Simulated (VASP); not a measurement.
# Sc3Al (P1) in VASP: further runs

Runs on Sc3Al. Level: PBEsol. Tasks: single point.

All numbers are computed with VASP 6.6.1; they aren't measurements. Logs are shortened: lines on timing, memory, paths and dates and some standing lists are left out, and cuts for length are marked.

## (1) The cell of the first run

The typed cell holds 4 atoms: a = 4.432 Å, b = 4.432 Å, c = 4.432 Å, α = 90.00°, β = 90.00°, γ = 90.00°.

## (2) Single point, PBEsol

The input, INCAR:

```
  PREC = Accurate
  ENCUT = 520
  EDIFF = 1E-6
  ISMEAR = -1
  SIGMA = 0.1
  LREAL = F
  LASPH = T
  NELM = 100
  ALGO = Normal
  ISIF = 2
  LWAVE = F
  LCHARG = F
  GGA = PS
  NBANDS = 26
```

The input, KPOINTS:

```
regular mesh
0
Gamma
  4 4 4
```

The input, POSCAR:

```
Sc3Al
1.0
    4.4319900000      0.0000000000      0.0000000000
    0.0000000000      4.4319900000      0.0000000000
    0.0000000000      0.0000000000      4.4319900000
Sc Al
3 1
Direct
    0.4941600000      0.9989900000      0.4762500000
    0.9882300000      0.4777000000      0.5086300000
    0.5013026456      0.4830900000      0.9930900000
    0.0011500000      0.0057400000      0.9906200000
```

Potentials or basis: VASP PAW PBE potentials, release 64 (Sc_sv, Al).

Run with:

```console
cat potpaw_PBE.64/Sc_sv/POTCAR potpaw_PBE.64/Al/POTCAR > POTCAR
mpirun -np 1 vasp_std > vasp.out
```

OUTCAR:

```text
PREC = Accurate
   ENCUT = 520
   EDIFF = 1E-6
   ISMEAR = -1
   LREAL = F
   LASPH = T
   NELM = 100
   ISIF = 2
   GGA = PS

 ion  position               nearest neighbor table
   1  0.494  0.999  0.476-   3 3.03   2 3.05   4 3.07   2 3.09   4 3.11   3 3.13   3 3.14   4 3.16
                             2 3.19   4 3.20   2 3.22   3 3.24
   2  0.988  0.478  0.509-   4 2.99   3 3.04   1 3.05   1 3.09   4 3.11   3 3.13   3 3.14   4 3.17
                             1 3.19   1 3.22   3 3.22   4 3.28
   3  0.501  0.483  0.993-   1 3.03   2 3.04   4 3.06   4 3.06   2 3.13   1 3.13   1 3.14   2 3.14
                             4 3.21   4 3.21   2 3.22   1 3.24
   4  0.001  0.006  0.991-   2 2.99   3 3.06   3 3.06   1 3.07   2 3.11   1 3.11   1 3.16   2 3.17
                             1 3.20   3 3.21   3 3.21   2 3.28

  LATTYP: Found a simple cubic cell.
 ALAT       =     4.4319900000

  Lattice vectors:

 A1 = (   4.4319900000,   0.0000000000,   0.0000000000)
 A2 = (   0.0000000000,   4.4319900000,   0.0000000000)
 A3 = (   0.0000000000,   0.0000000000,   4.4319900000)

Analysis of symmetry for initial positions (statically):
=====================================================================
 Subroutine PRICEL returns:
 Original cell was already a primitive cell.

 Routine SETGRP: Setting up the symmetry group for a
 simple cubic supercell.

 Subroutine GETGRP returns: Found  1 space group operations
 (whereof  1 operations were pure point group operations)
 out of a pool of 48 trial point group operations.

The static configuration has the point symmetry C_1 .

Analysis of symmetry for dynamics (positions and initial velocities):
=====================================================================
 Subroutine PRICEL returns:
 Original cell was already a primitive cell.

 Routine SETGRP: Setting up the symmetry group for a
 simple cubic supercell.

 Subroutine GETGRP returns: Found  1 space group operations
 (whereof  1 operations were pure point group operations)
 out of a pool of 48 trial point group operations.

The dynamic configuration has the point symmetry C_1 .

 Subroutine INISYM returns: Found  1 space group operations
 (whereof  1 operations are pure point group operations),
 and found     1 'primitive' translations

----------------------------------------------------------------------------------------

                                     Primitive cell

[... 93 lines left out ...]
   NELM   =    100;   NELMIN=  2; NELMDL= -5     # of ELM steps
   EDIFF  = 0.1E-05   stopping-criterion for ELM
   LREAL  =      F    real-space projection
   EDIFFG = 0.1E-04   stopping-criterion for IOM
   NSW    =      0    number of steps for IOM
   IBRION =     -1    ionic relax: 0-MD 1-quasi-New 2-CG
   NFREE  =      0    steps in history (QN), initial steepest desc. (CG)
   ISIF   =      2    stress and relaxation
   ISYM   =      2    0-nonsym 1-usesym 2-fastsym
   POTIM  = 0.5000    time-step for ionic-motion
   TEBEG  =    0.0;   TEEND  =   0.0 temperature during run
   PSTRESS=    0.0 pullay stress
   NELECT =      36.0000    total number of electrons
   NUPDOWN=      -1.0000    fix difference up-down
   EMIN   =  10.00;   EMAX   =-10.00  energy-range for DOS
   EFERMI =   0.00;   METHOD = LEGACY
   ISMEAR =    -1;   SIGMA  =   0.10  broadening in eV -4-tet -1-fermi 0-gaus
   EFERMI_NEDOS =   21; number of points for ismear=-14 and -15
   IALGO  =     38    algorithm
   IMIX   =      4    mixing-type and parameters
     AMIX     =   0.40;   BMIX     =  1.00
     AMIX_MAG =   1.60;   BMIX_MAG =  1.00
  volume/ion in A,a.u.               =      21.76       146.87
  Fermi-wavevector in a.u.,A,eV,Ry     =   1.219673  2.304849 20.240071  1.487603
  Thomas-Fermi vector in A             =   2.354917
   LORBIT       =      0    0 simple, 1 ext, 2 COOP (PROOUT), +10 PAW based schemes
   GGA     = PS    functional components
   LHFCALC =     F    Hartree Fock is set to
   AEXX    =    0.0000 exact exchange contribution
   IVDW    =     0    specifies the selected vdW correction
   LEPSILON=     F    determine dielectric tensor
   LRPA    =     F    only Hartree local field effects (RPA)
 non-spin polarized calculation
  energy-cutoff  :      520.00
  volume of cell :       87.06
 maximum number of plane-waves:      2360
 NGX is ok and might be reduce to    36
   NGX = 17   NGY = 17   NGZ = 17

 number of electron      36.0000002 magnetization

 Free energy of the ion-electron system (eV)
  ---------------------------------------------------
  ext. energy  EPLUGINS =         0.00000000
  ---------------------------------------------------
  free energy    TOTEN  =       -24.94586119 eV

  energy without entropy =      -24.78986500  energy(sigma->0) =      -24.86786309

 E-fermi :   4.5730     XC(G=0): -10.1960

 val. band max:        4.5268249486   @ k =   0.2500  -0.2500   0.2500
 cond. band min:       4.5915275527   @ k =   0.2500  -0.2500   0.2500
 fundamental gap:      0.0647026040
 Fermi energy:         4.5729688987

 k-point     1 :       0.0000    0.0000    0.0000
  band No.  band energies     occupation
      1     -44.6164      2.00000
      2     -44.5150      2.00000
      3     -44.5112      2.00000
      4     -23.5172      2.00000
      5     -23.5147      2.00000
      6     -23.5066      2.00000
[... 685 lines left out ...]
     25       7.1295      0.00000
     26       7.2172      0.00000

 [... further k-points ...]

------------------------ aborting loop because EDIFF is reached ----------------------------------------

  FORCE on cell =-STRESS in cart. coord.  units (eV):
  Direction    XX          YY          ZZ          XY          YZ          ZX
  --------------------------------------------------------------------------------------
  -------------------------------------------------------------------------------------
  Total       -1.1511851     -1.0937397     -1.0678646      0.0040348     -0.1709800     -0.0166173
  in kB      -21.1865110    -20.1292792    -19.6530717      0.0742571     -3.1467307     -0.3058267
  external PRESSURE =     -20.3229540 kB  Pullay stress =       0.0000000 kB

 VOLUME and BASIS-vectors are now :
 -----------------------------------------------------------------------------
  energy-cutoff  :      520.00
  volume of cell :       87.06
      direct lattice vectors                 reciprocal lattice vectors
     4.431990000  0.000000000  0.000000000     0.225632278  0.000000000  0.000000000
     0.000000000  4.431990000  0.000000000     0.000000000  0.225632278  0.000000000
     0.000000000  0.000000000  4.431990000     0.000000000  0.000000000  0.225632278

 POSITION                                       TOTAL-FORCE (eV/Angst)
 -----------------------------------------------------------------------------------
      2.19011      4.42751      2.11074        -0.010272     -0.412782      0.401298
      4.37983      2.11716      2.25424         0.319900      0.432980     -0.415809
      2.22177      2.14105      4.40136        -0.188895      0.295319     -0.030547
      0.00510      0.02544      4.39042        -0.120733     -0.315516      0.045058
 -----------------------------------------------------------------------------------
    total drift:                               -0.000146     -0.000309      0.000032

  FREE ENERGIE OF THE ION-ELECTRON SYSTEM (eV)
  ---------------------------------------------------
  free  energy   TOTEN  =       -24.9458611861 eV

  energy  without entropy=      -24.7898650003  energy(sigma->0) =      -24.86786309
```

OSZICAR:

```text
N       E                     dE             d eps       ncg     rms          rms(c)
DAV:   1     0.628825829701E+03    0.62883E+03   -0.16074E+04  1896   0.139E+03
DAV:   2     0.101177694818E+02   -0.61871E+03   -0.60964E+03  2488   0.630E+02
DAV:   3    -0.267864503018E+02   -0.36904E+02   -0.35977E+02  3104   0.197E+02
DAV:   4    -0.279470825578E+02   -0.11606E+01   -0.11343E+01  3144   0.346E+01
DAV:   5    -0.279756282524E+02   -0.28546E-01   -0.28501E-01  3168   0.659E+00    0.110E+01
DAV:   6    -0.251265988127E+02    0.28490E+01   -0.10838E+01  2820   0.260E+01    0.308E+00
DAV:   7    -0.249838604220E+02    0.14274E+00   -0.56850E-01  2976   0.654E+00    0.118E+00
DAV:   8    -0.249487730954E+02    0.35087E-01   -0.49061E-02  2856   0.140E+00    0.403E-01
DAV:   9    -0.249461330171E+02    0.26401E-02   -0.12588E-02  3200   0.107E+00    0.176E-01
DAV:  10    -0.249459135019E+02    0.21952E-03   -0.15576E-03  3304   0.554E-01    0.102E-01
DAV:  11    -0.249458602312E+02    0.53271E-04   -0.40127E-04  2976   0.219E-01    0.351E-02
DAV:  12    -0.249458651449E+02   -0.49137E-05   -0.23928E-05  3160   0.560E-02    0.216E-02
DAV:  13    -0.249458613460E+02    0.37989E-05   -0.96510E-06  2728   0.291E-02    0.312E-03
DAV:  14    -0.249458611861E+02    0.15993E-06   -0.61418E-07  1824   0.117E-02
   1 F= -.24945861E+02 E0= -.24867863E+02  d E =-.155996E+00
```

stdout:

```text
POSCAR found type information on POSCAR ScAl
 POSCAR found :  2 types and       4 ions
 scaLAPACK will be used
 -----------------------------------------------------------------------------
|                                                                             |
|                                                                             |
|     You enforced a specific xc type in the INCAR file but a different       |
|     I HOPE YOU KNOW WHAT YOU ARE DOING!                                     |
|                                                                             |
 -----------------------------------------------------------------------------

 LDA part: xc-table for (Slater+PW92), standard interpolation
 POSCAR, INCAR and KPOINTS ok, starting setup
 FFT: planning ... GRIDC
 FFT: planning ... GRID_SOFT
 FFT: planning ... GRID
 WAVECAR not read
 entering main loop
```

Run time: 35 s. Hardware: 1 thread of Intel Xeon 6975P-C (Granite Rapids), shared host; peak memory 0.23 GiB.

Results:

* Free energy: -24.9459 eV
* Pressure: -2.0 GPa
* Largest force: 0.680 eV/Å
* Band gap on the k mesh: zero (bands 18 and 19 overlap by 1.31 eV)

Forces in eV/Å, atoms in the order of the input:
```
Sc  -0.010 -0.413  0.401
Sc   0.320  0.433 -0.416
Sc  -0.189  0.295 -0.031
Al  -0.121 -0.316  0.045
```

Stress tensor (GPa, compression positive):
```
-2.12  0.01 -0.03
 0.01 -2.01 -0.31
-0.03 -0.31 -1.97
```

Levels at points of the mesh, in eV from the Fermi level:
| k point | band 16 | band 17 | band 18 | band 19 | band 20 | band 21 |
| --- | --- | --- | --- | --- | --- | --- |
| (0.00, 0.00, 0.00) | -0.98 | -0.39 | -0.38 | -0.37 | 0.64 | 0.65 |
| (0.50, 0.00, 0.00) | -0.81 | -0.76 | 0.10 | 0.24 | 0.87 | 0.91 |
| (0.00, 0.50, 0.00) | -0.79 | -0.77 | 0.09 | 0.22 | 0.89 | 0.91 |
| (0.00, 0.00, 0.50) | -0.78 | -0.76 | 0.13 | 0.20 | 0.87 | 0.89 |
| (0.50, 0.50, 0.00) | -1.49 | -0.89 | 0.24 | 0.51 | 0.52 | 1.11 |
| (0.00, 0.50, 0.50) | -1.49 | -0.92 | 0.23 | 0.48 | 0.48 | 1.12 |
| (0.50, 0.00, 0.50) | -1.49 | -0.89 | 0.22 | 0.46 | 0.47 | 1.13 |
| (0.50, 0.50, 0.50) | -1.46 | -1.10 | -1.08 | -1.07 | 0.44 | 1.42 |

Caveat: the PAW data sets were made with another functional, which shifts forces and pressure a little.

## (3) Single point, PBEsol

This run uses another cell than the first one, of 21.87 Å³/atom.

The input, INCAR:

```
PREC = Accurate
ENCUT = 520
EDIFF = 1E-6
ISMEAR = -1
SIGMA = 0.1
LREAL = F
LASPH = T
NELM = 60
ALGO = Normal
ISIF = 2
LWAVE = F
LCHARG = F
GGA = PS
NBANDS = 26
```

KPOINTS is that of step 2.

The input, POSCAR:

```
Sc3Al
1.0
    4.4393643730      0.0000000000      0.0000000000
    0.0000000000      4.4393643730      0.0000000000
    0.0000000000      0.0000000000      4.4393643730
Sc Al
3 1
Direct
    0.4941600000      0.9989900000      0.4762500000
    0.9882300000      0.4777000000      0.5086300000
    0.4967900000      0.4830900000      0.9930900000
    0.0011500000      0.0057400000      0.9906200000
```

Potentials or basis: VASP PAW PBE potentials, release 64 (Sc_sv, Al).

Run with:

```console
cat potpaw_PBE.64/Sc_sv/POTCAR potpaw_PBE.64/Al/POTCAR > POTCAR
mpirun -np 1 vasp_std > vasp.out
```

Wall time 40 s (1 thread of Intel Xeon 6975P-C (Granite Rapids), shared host); peak memory 0.23 GiB.

It converged, with:

| Item | Value |
| --- | --- |
| Free energy | -24.9429 eV |
| Pressure | -2.3 GPa |
| Largest force | 0.647 eV/Å |
| Band gap on the k mesh | zero (bands 18 and 19 overlap by 1.31 eV) |

Forces on the atoms (eV/Å):
```
Sc  -0.027 -0.407  0.398
Sc   0.262  0.426 -0.411
Sc  -0.092  0.289 -0.031
Al  -0.143 -0.308  0.044
```

Stress tensor (GPa, compression positive):
```
-2.42  0.05  0.01
 0.05 -2.30 -0.31
 0.01 -0.31 -2.28
```

Levels at points of the mesh, in eV from the Fermi level:
```csv
k point,band 16,band 17,band 18,band 19,band 20,band 21
"(0.00, 0.00, 0.00)",-0.97,-0.38,-0.38,-0.37,0.64,0.64
"(0.50, 0.00, 0.00)",-0.81,-0.76,0.10,0.25,0.87,0.90
"(0.00, 0.50, 0.00)",-0.78,-0.77,0.10,0.23,0.88,0.90
"(0.00, 0.00, 0.50)",-0.77,-0.75,0.14,0.20,0.86,0.88
"(0.50, 0.50, 0.00)",-1.50,-0.88,0.24,0.51,0.52,1.11
"(0.00, 0.50, 0.50)",-1.50,-0.92,0.22,0.48,0.48,1.11
"(0.50, 0.00, 0.50)",-1.50,-0.88,0.22,0.46,0.47,1.13
"(0.50, 0.50, 0.50)",-1.45,-1.10,-1.08,-1.07,0.43,1.41
```

Caveat: the PAW data sets were made with another functional, which shifts forces and pressure a little.
